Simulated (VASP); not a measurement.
# TiSi in VASP: notebook, part 2 of 2

VASP 6.6.1. Earlier steps stand in the parts before.

## Step 3: Single point, PBEsol (volume scaled by 1.02)

INCAR

```
SYSTEM = TiSi
ALGO     = Normal         ! electronic algorithm
EDIFF    = 1E-7           ! SCF threshold, eV
ENCUT    = 520            ! plane-wave cutoff, eV
GGA      = PS             ! functional
ISIF     = 2              ! what is computed and relaxed
ISMEAR   = -1             ! smearing method
LASPH    = .TRUE.         ! aspherical terms in the spheres
LCHARG   = .FALSE.        ! write CHGCAR
LREAL    = .FALSE.        ! projectors in reciprocal space
LWAVE    = .FALSE.        ! write WAVECAR
NBANDS   = 15             ! bands
NELM     = 100            ! most SCF steps
PREC     = Accurate       ! precision mode
SIGMA    = 0.05           ! smearing width, eV
```

KPOINTS

```
k-points
0
G
  10 10 7
  0 0 0
```

POSCAR

```
TiSi
1.0
    1.8282060194     -2.1316484087      0.0000000000
    1.8282060194      2.1316484087      0.0000000000
    0.0000000000      0.0000000000      3.8291263501
Ti Si
1 1
Direct
    0.5000000000      0.5000000000      0.0000000000
    0.0000000000      0.0000000000      0.5000000000
```

Potentials or basis: VASP PAW PBE potentials, release 64 (Ti_sv, Si).

Run with:

```console
cat potpaw_PBE.64/Ti_sv/POTCAR potpaw_PBE.64/Si/POTCAR > POTCAR
mpirun -np 1 vasp_std > vasp.out
```

OUTCAR:

```text
SYSTEM = TiSi
   EDIFF = 1E-7
   ENCUT = 520
   GGA = PS
   ISIF = 2
   ISMEAR = -1
   LASPH = .TRUE.
   LREAL = .FALSE.
   NELM = 100
   PREC = Accurate

 ion  position               nearest neighbor table
   1  0.500  0.500  0.000-   2 2.65   2 2.65   2 2.65   2 2.65   2 2.87   2 2.87   2 2.87   2 2.87

   2  0.000  0.000  0.500-   1 2.65   1 2.65   1 2.65   1 2.65   1 2.87   1 2.87   1 2.87   1 2.87

  LATTYP: Found a base centered orthorhombic cell.
 ALAT       =     3.6564120388
 B/A-ratio  =     1.1659782246
 C/A-ratio  =     1.0472360088

  Lattice vectors:

 A1 = (   1.8282060194,  -2.1316484087,   0.0000000000)
 A2 = (   1.8282060194,   2.1316484087,   0.0000000000)
 A3 = (   0.0000000000,   0.0000000000,   3.8291263501)

Analysis of symmetry for initial positions (statically):
=====================================================================
 Subroutine PRICEL returns:
 Original cell was already a primitive cell.

 Routine SETGRP: Setting up the symmetry group for a
 base centered orthorhombic supercell.

 Subroutine GETGRP returns: Found  8 space group operations
 (whereof  8 operations were pure point group operations)
 out of a pool of  8 trial point group operations.

The static configuration has the point symmetry D_2h.

Analysis of symmetry for dynamics (positions and initial velocities):
=====================================================================
 Subroutine PRICEL returns:
 Original cell was already a primitive cell.

 Routine SETGRP: Setting up the symmetry group for a
 base centered orthorhombic supercell.

 Subroutine GETGRP returns: Found  8 space group operations
 (whereof  8 operations were pure point group operations)
 out of a pool of  8 trial point group operations.

The dynamic configuration has the point symmetry D_2h.

 Subroutine INISYM returns: Found  8 space group operations
 (whereof  8 operations are pure point group operations),
 and found     1 'primitive' translations

----------------------------------------------------------------------------------------

                                     Primitive cell

  volume of cell :      29.8449

  direct lattice vectors                    reciprocal lattice vectors
     1.828206019 -2.131648409  0.000000000     0.273492153 -0.234560258  0.000000000
     1.828206019  2.131648409  0.000000000     0.273492153  0.234560258  0.000000000
     0.000000000  0.000000000  3.829126350     0.000000000  0.000000000  0.261156177

  length of vectors
     2.808248954  2.808248954  3.829126350     0.360300530  0.360300530  0.261156177

  position of ions in fractional coordinates (direct lattice)
     0.500000000  0.500000000  0.000000000
     0.000000000  0.000000000  0.500000000

  ion indices of the primitive-cell ions
   primitive index   ion index
                 1           1
                 2           2

----------------------------------------------------------------------------------------

 KPOINTS: k-points

Automatic generation of k-mesh.
[... 27 lines left out ...]
  0.400000  0.000000  0.000000      4.000000
  0.500000  0.000000  0.000000      2.000000
[... 16 lines left out ...]
  0.300000  0.300000  0.000000      2.000000
  0.400000  0.300000  0.000000      4.000000
 [... further k-points ...]
   k-points           NKPTS =    124   k-points in BZ     NKDIM =    124   number of bands    NBANDS=     15
   number of dos      NEDOS =    301   number of ions     NIONS =      2
   total plane-waves  NPLWV =  16128
   dimension x,y,z NGX =    24 NGY =   24 NGZ =   28
   dimension x,y,z NGXF=    48 NGYF=   48 NGZF=   56
   ions per type =               1   1
   NGX,Y,Z   is equivalent  to a cutoff of  14.21, 14.21, 12.16 a.u.
   NGXF,Y,Z  is equivalent  to a cutoff of  28.42, 28.42, 24.31 a.u.
 SYSTEM =  TiSi
   PREC   = accura    normal or accurate (medium, high low for compatibility)
   ISTART =      0    job   : 0-new  1-cont  2-samecut
   ICHARG =      2    charge: 1-file 2-atom 10-const
   ISPIN  =      1    spin polarized calculation?
   LNONCOLLINEAR =      F non collinear calculations
   LSORBIT =      F    spin-orbit coupling
   LASPH  =      T    aspherical Exc in radial PAW
   ENCUT  =  520.0 eV  38.22 Ry    6.18 a.u.   5.22  5.22  7.12*2*pi/ulx,y,z
   NELM   =    100;   NELMIN=  2; NELMDL= -5     # of ELM steps
   EDIFF  = 0.1E-06   stopping-criterion for ELM
   LREAL  =      F    real-space projection
   EDIFFG = 0.1E-05   stopping-criterion for IOM
   NSW    =      0    number of steps for IOM
   IBRION =     -1    ionic relax: 0-MD 1-quasi-New 2-CG
   NFREE  =      0    steps in history (QN), initial steepest desc. (CG)
   ISIF   =      2    stress and relaxation
   ISYM   =      2    0-nonsym 1-usesym 2-fastsym
   POTIM  = 0.5000    time-step for ionic-motion
   TEBEG  =    0.0;   TEEND  =   0.0 temperature during run
   PSTRESS=    0.0 pullay stress
   NELECT =      16.0000    total number of electrons
   NUPDOWN=      -1.0000    fix difference up-down
   EMIN   =  10.00;   EMAX   =-10.00  energy-range for DOS
   EFERMI =   0.00;   METHOD = LEGACY
   ISMEAR =    -1;   SIGMA  =   0.05  broadening in eV -4-tet -1-fermi 0-gaus
   EFERMI_NEDOS =   21; number of points for ismear=-14 and -15
   IALGO  =     38    algorithm
   IMIX   =      4    mixing-type and parameters
     AMIX     =   0.40;   BMIX     =  1.00
     AMIX_MAG =   1.60;   BMIX_MAG =  1.00
  volume/ion in A,a.u.               =      14.92       100.70
  Fermi-wavevector in a.u.,A,eV,Ry     =   1.329917  2.513180 24.064359  1.768680
  Thomas-Fermi vector in A             =   2.459044
   LORBIT       =      0    0 simple, 1 ext, 2 COOP (PROOUT), +10 PAW based schemes
   GGA     = PS    functional components
   LHFCALC =     F    Hartree Fock is set to
   AEXX    =    0.0000 exact exchange contribution
   IVDW    =     0    specifies the selected vdW correction
   LEPSILON=     F    determine dielectric tensor
   LRPA    =     F    only Hartree local field effects (RPA)
 non-spin polarized calculation
  energy-cutoff  :      520.00
  volume of cell :       29.84
 maximum number of plane-waves:       818
 NGX is ok and might be reduce to    24
   NGX = 11   NGY = 11   NGZ = 15

 number of electron      16.0000003 magnetization

 Free energy of the ion-electron system (eV)
  ---------------------------------------------------
  ext. energy  EPLUGINS =         0.00000000
  ---------------------------------------------------
  free energy    TOTEN  =       -15.30167020 eV

  energy without entropy =      -15.29278013  energy(sigma->0) =      -15.29722516

 E-fermi :   9.7440     XC(G=0): -11.7446

 val. band max:        9.7386921760   @ k =  -0.4000   0.2000   0.0000
 cond. band min:       9.7515542777   @ k =   0.4000   0.2000   0.2857
 fundamental gap:      0.0128621017
 Fermi energy:         9.7439868490

 k-point     1 :       0.0000    0.0000    0.0000
  band No.  band energies     occupation
      1     -46.7394      2.00000
      2     -23.2443      2.00000
      3     -22.8452      2.00000
      4     -22.7383      2.00000
      5      -1.8007      2.00000
      6       7.4176      2.00000
      7       8.1282      2.00000
      8       8.6915      2.00000
      9      11.3997      0.00000
     10      12.0441      0.00000
     11      12.5968      0.00000
     12      14.8512      0.00000
     13      15.6405      0.00000
     14      15.9546      0.00000
[... 401 lines left out ...]
      2     -23.2215      2.00000
      3     -23.1444      2.00000
      4     -23.0832      2.00000
      5       2.9810      2.00000
      6       5.5611      2.00000
      7       7.5769      2.00000
      8       8.0691      2.00000
      9       9.7173      1.26076
     10      10.6586      0.00000
     11      12.6958      0.00000
     12      13.6055      0.00000
     13      15.3215      0.00000
     14      17.6905      0.00000
     15      18.6092      0.00000

 [... further k-points ...]

------------------------ aborting loop because EDIFF is reached ----------------------------------------

  FORCE on cell =-STRESS in cart. coord.  units (eV):
  Direction    XX          YY          ZZ          XY          YZ          ZX
  --------------------------------------------------------------------------------------
  -------------------------------------------------------------------------------------
  Total       -1.3430198     -1.1974330     -1.2191114      0.0000000      0.0000000      0.0000000
  in kB      -72.0978981    -64.2822993    -65.4460710      0.0000000      0.0000000      0.0000000
  external PRESSURE =     -67.2754228 kB  Pullay stress =       0.0000000 kB

 VOLUME and BASIS-vectors are now :
 -----------------------------------------------------------------------------
  energy-cutoff  :      520.00
  volume of cell :       29.84
      direct lattice vectors                 reciprocal lattice vectors
     1.828206019 -2.131648409  0.000000000     0.273492153 -0.234560258  0.000000000
     1.828206019  2.131648409  0.000000000     0.273492153  0.234560258  0.000000000
     0.000000000  0.000000000  3.829126350     0.000000000  0.000000000  0.261156177

 POSITION                                       TOTAL-FORCE (eV/Angst)
 -----------------------------------------------------------------------------------
      1.82821      0.00000      0.00000        -0.000000      0.000000      0.000000
      0.00000      0.00000      1.91456         0.000000      0.000000      0.000000
 -----------------------------------------------------------------------------------
    total drift:                               -0.000000     -0.000000     -0.000000

  FREE ENERGIE OF THE ION-ELECTRON SYSTEM (eV)
  ---------------------------------------------------
  free  energy   TOTEN  =       -15.3016702007 eV

  energy  without entropy=      -15.2927801264  energy(sigma->0) =      -15.29722516
```

It took 19 s on 1 thread of Intel Xeon Platinum 8559C (Emerald Rapids), shared host; peak memory 0.18 GiB.

Results:

* Free energy: -15.3017 eV
* Pressure: -6.7 GPa
* Band gap on the k mesh: zero (band 8 reaches 10.28 eV, above the bottom of band 9 at 8.95 eV)

Caveat: the PAW data sets were made with another functional, which shifts forces and pressure a little.

## Step 4: Single point, PBEsol (atoms moved at random)

INCAR

```
SYSTEM = TiSi
PREC = Accurate ; ENCUT = 520
EDIFF = 1E-6 ; ISMEAR = -1
SIGMA = 0.05 ; LREAL = .FALSE.
LASPH = .TRUE. ; NELM = 80
ALGO = Normal ; ISIF = 2
LWAVE = .FALSE. ; LCHARG = .TRUE.
GGA = PS ; LELF = .TRUE.
LVHAR = .TRUE. ; NBANDS = 15
```

KPOINTS

```
regular mesh
0
G
  10 10 7
  0 0 0
```

POSCAR

```
TiSi
1.0
    1.8161780000     -2.1176240000      0.0000000000
    1.8161780000      2.1176240000      0.0000000000
    0.0000000000      0.0000000000      3.8039340000
Ti Si
1 1
Direct
    0.4995610000      0.5087900000     -0.0065090000
    0.0071510000      0.0041520000      0.4894810000
```

Run with:

```console
cat potpaw_PBE.64/Ti_sv/POTCAR potpaw_PBE.64/Si/POTCAR > POTCAR
mpirun -np 1 vasp_std > vasp.out
```

Run time: 50 s. Hardware: 1 thread of Intel Xeon Platinum 8559C (Emerald Rapids), shared host; peak memory 0.26 GiB.

Results (log left out):

```yaml
Free_energy: -15.3203 eV
Pressure: -4.2 GPa
Largest_force: 0.130 eV/Å
Band_gap_on_the_k_mesh: zero (band 8 reaches 10.53 eV, above the bottom of band 9 at 9.15 eV)
```

Forces in eV/Å, atoms in the order of the input:
```
Ti   0.032 -0.025 -0.124
Si  -0.032  0.025  0.124
```

Stress tensor (GPa, compression positive):
```
-4.66  0.00 -0.01
 0.00 -4.35  0.03
-0.01  0.03 -3.68
```

Levels at points of the mesh, in eV from the Fermi level:
| k point | band 6 | band 7 | band 8 | band 9 | band 10 | band 11 |
| --- | --- | --- | --- | --- | --- | --- |
| (0.00, 0.00, 0.00) | -2.38 | -1.60 | -1.08 | 1.70 | 2.36 | 2.93 |
| (0.50, 0.00, 0.00) | -6.28 | -2.80 | -0.80 | 1.68 | 2.36 | 4.29 |
| (0.00, 0.50, 0.00) | -6.28 | -2.81 | -0.80 | 1.68 | 2.36 | 4.29 |
| (0.50, 0.50, 0.00) | -3.70 | -1.46 | -1.24 | -0.83 | -0.27 | 2.89 |

Caveat: the cell differs from its parent crystal (atoms moved at random); the PAW data sets were made with another functional, which shifts forces and pressure a little.
